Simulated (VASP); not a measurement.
A run of VASP 6.6.1 is set up as follows.

Contents of INCAR:

```
  PREC = Accurate
  ENCUT = 520
  EDIFF = 1E-6
  ISMEAR = -1
  SIGMA = 0.02
  LREAL = F
  LASPH = T
  NELM = 60
  ALGO = Normal
  ISIF = 2
  LWAVE = F
  LCHARG = F
  GGA = PE
  NBANDS = 15
```

Contents of KPOINTS:

```
Automatic mesh
0
Gamma
  6 6 6
```

File POSCAR:

```
BaTe
1.0
    0.0000000000      3.6955831163      3.4894480974
    3.6955831163      0.0000000000      3.4894480974
    3.6955831163      3.6955831163      0.0000000000
Ba Te
1 1
Direct
    0.0000000000      0.0000000000      0.0000000000
    0.5000000000      0.5000000000      0.5000000000
```

Potentials or basis: VASP PAW PBE potentials, release 64 (Ba_sv, Te).

Run with:

```console
$ cat potpaw_PBE.64/Ba_sv/POTCAR potpaw_PBE.64/Te/POTCAR > POTCAR
$ mpirun -np 1 vasp_std > vasp.out
```

Q: What does it give for the band gap on the k mesh?

A: 1.65 eV (least direct gap 2.02 eV).

Q: What does it give for the pressure?

A: -1.4 GPa.

Stress tensor (GPa, compression positive):
```
-2.30  0.00  0.00
 0.00 -2.30  0.00
 0.00  0.00  0.31
```

Caveat: the cell differs from its parent crystal (epitaxial xy strain +4.6%); spin-orbit coupling is left out, which moves the levels of the heavy elements. A k mesh can miss the band edges.

Timing: the PBE single point behind this (2 atoms in its input) needed 94 s of wall time on one MPI rank of Intel Xeon 8259CL. The host was shared with other jobs, which can slow a run.
